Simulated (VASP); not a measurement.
Set up this calculation in VASP 6.6.1, as the native input.

```yaml
Task: single point
Functional: PBEsol
Potentials_or_basis: VASP PAW PBE potentials, release 64 (Sb)
Cutoff: 500 eV
k_mesh: 7 × 7 × 7
Occupations: fermi-dirac, width 0.1 eV
Spin: no spin polarisation
Dipole_correction: no
Further_INCAR_settings: ALGO = Normal; EDIFF = 1e-06; NBANDS = 12
```

The structure of Sb lies in POSCAR:

```
Sb
1.0
    2.1609332130      1.2476153722      3.6935747217
   -2.1609332130      1.2476153722      3.6935747217
    0.0000000000     -2.4952307445      3.6935747217
Sb
2
Direct
    0.2354054894      0.2354054894      0.2354054894
    0.7645945106      0.7645945106      0.7645945106
```

One way to write it, as run:

INCAR

```
PREC     = Accurate       # precision mode
ENCUT    = 500            # plane-wave cutoff, eV
EDIFF    = 1E-6           # SCF threshold, eV
ISMEAR   = -1             # smearing method
SIGMA    = 0.1            # smearing width, eV
LREAL    = F              # projectors in reciprocal space
LASPH    = T              # aspherical terms in the spheres
NELM     = 120            # most SCF steps
ALGO     = Normal         # electronic algorithm
ISIF     = 2              # what is computed and relaxed
LWAVE    = F              # write WAVECAR
LCHARG   = F              # write CHGCAR
GGA      = PS             # functional
NBANDS   = 12             # bands
GGA_COMPAT= F
```

KPOINTS

```
regular mesh
0
Gamma
  7 7 7
```

Potentials or basis: VASP PAW PBE potentials, release 64 (Sb).

The run is started by

```sh
$ cat potpaw_PBE.64/Sb/POTCAR > POTCAR
$ mpirun -np 1 vasp_std > vasp.out
```

Results of the run:

The pressure is 0.2 GPa. The largest force is 0.041 eV/Å.

Caveat: the PAW data sets were made with another functional, which shifts forces and pressure a little.

Wall time 20 s on 1 thread of Intel(R) Xeon(R) Processor (Emerald Rapids), on a shared host, peak memory 0.2 GiB.
